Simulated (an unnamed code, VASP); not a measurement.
# MoS2 in VASP and in the unnamed code

The input POSCAR:

```
MoS2
1.0
   -3.2157181443      0.0000000000      0.0000000000
   -1.6078590721     -2.7848936044      0.0000000000
    0.0000000000      0.0000000000     21.8592766949
Mo S
3 6
Direct
    0.6666666667      0.6666666667      0.1438074621
    0.0000000000      0.0000000000      0.7189797930
    0.3333333333      0.3333333333      0.4313936275
    0.6666666667      0.6666666667      0.7900884371
    1.0000000000      0.0000000000      0.5025022716
    0.3333333333      0.3333333333      0.2149161062
    0.6666666667      0.6666666667      0.3602849834
    1.0000000000      0.0000000000      0.0726988179
    0.3333333333      0.3333333333      0.6478711489
```

The input INCAR.step1:

```
ALGO     = Normal         # electronic algorithm
EDIFF    = 1E-5           # SCF threshold, eV
ENCUT    = 550            # plane-wave cutoff, eV
GGA      = PE             # functional
GGA_COMPAT= F            
ISMEAR   = 0              # smearing method
KPAR     = 4            
LASPH    = T              # aspherical terms in the spheres
LCHARG   = F              # write CHGCAR
LREAL    = F              # projectors in reciprocal space
LWAVE    = T              # write WAVECAR
NBANDS   = 49             # bands
NELM     = 120            # most SCF steps
PREC     = Accurate       # precision mode
SIGMA    = 0.15           # smearing width, eV
```

Contents of INCAR.step2:

```
ALGO     = Normal         # electronic algorithm
EDIFF    = 1E-6           # SCF threshold, eV
ENCUT    = 550            # plane-wave cutoff, eV
GGA_COMPAT= F            
ISIF     = 2              # what is computed and relaxed
ISMEAR   = 0              # smearing method
ISTART   = 1            
KPAR     = 4            
LASPH    = T              # aspherical terms in the spheres
LCHARG   = T              # write CHGCAR
LMIXTAU  = T            
LREAL    = F              # projectors in reciprocal space
LVHAR    = T            
LWAVE    = F              # write WAVECAR
METAGGA  = R2SCAN         # meta-GGA
NBANDS   = 49             # bands
NELM     = 120            # most SCF steps
PREC     = Accurate       # precision mode
SIGMA    = 0.15           # smearing width, eV
```

Contents of KPOINTS:

```
k-points
0
Gamma
  17 17 3
```

Input for the unnamed code:

```yaml
crystal:
  lattice:
    - [-3.2157181443, 0.0, 0.0]
    - [-1.6078590721, -2.7848936044, 0.0]
    - [0.0, 0.0, 21.8592766949]
  atoms:
    - { symbol: Mo, position: [0.6666666667, 0.6666666667, 0.1438074621] }
    - { symbol: Mo, position: [0.0, 0.0, 0.718979793] }
    - { symbol: Mo, position: [0.3333333333, 0.3333333333, 0.4313936275] }
    - { symbol: S, position: [0.6666666667, 0.6666666667, 0.7900884371] }
    - { symbol: S, position: [1.0, 0.0, 0.5025022716] }
    - { symbol: S, position: [0.3333333333, 0.3333333333, 0.2149161062] }
    - { symbol: S, position: [0.6666666667, 0.6666666667, 0.3602849834] }
    - { symbol: S, position: [1.0, 0.0, 0.0726988179] }
    - { symbol: S, position: [0.3333333333, 0.3333333333, 0.6478711489] }
basis:
  ecutwfc: 500
kpoints:
  mp_grid: { grid: [17, 17, 3] }
hamiltonian:
  xc: r2scan
scf:
  occupations: { method: gaussian, width: 0.15 }
output:
  forces: true
  stress: true
  eigenvalues: true
```

Alike in both runs: task single point; functional r2SCAN; k mesh 17 × 17 × 3; occupations gaussian, width 0.15 eV; no spin polarisation.

|  | VASP | unnamed code |
| --- | --- | --- |
| version | VASP 6.6.1 | unnamed code |
| potentials or method | VASP PAW PBE potentials, release 64 (Mo_sv, S) | scalar-relativistic, plane waves, PAW |
| plane-wave cutoff (eV) | 550 | 500 |
| valence electrons in the cell | 78 | 78 |

```csv
,VASP,unnamed code,unnamed code less VASP
gap on the k mesh at the Fermi level (eV),none,none,-
pressure (GPa),0.0,0.0,-0.04
rms of the force components (eV/Å),0.006,0.004,-0.0019
```

VASP's potentials were made for PBE, not for r2SCAN. Atom by atom the forces differ by 0.002 eV/Å (rms over components). A gap of «none» marks a metal or a gap that the smearing closes. With one functional, cell and mesh, what is left measures potentials, basis and numerics.

Time and hardware:

|  | VASP | unnamed code |
| --- | --- | --- |
| wall time | not given | 151 s |
| run on | 4 cores (one MPI rank each) | 2 threads |
| processor | virtual AMD Turin | AMD EPYC (Zen 3) |
| launch command | `mpirun -np 4 vasp_std > vasp.out` | `dft run input.yaml --threads 2 --pin off --max-ram 5120MiB --backend cpu --events-out ev --progress --plain --runs-dir out` |

Each time is that of a single run on a host shared with other jobs, which can slow it. A time includes anything else that the run computed. The unnamed code was a development build. These times show the scale of the cost.
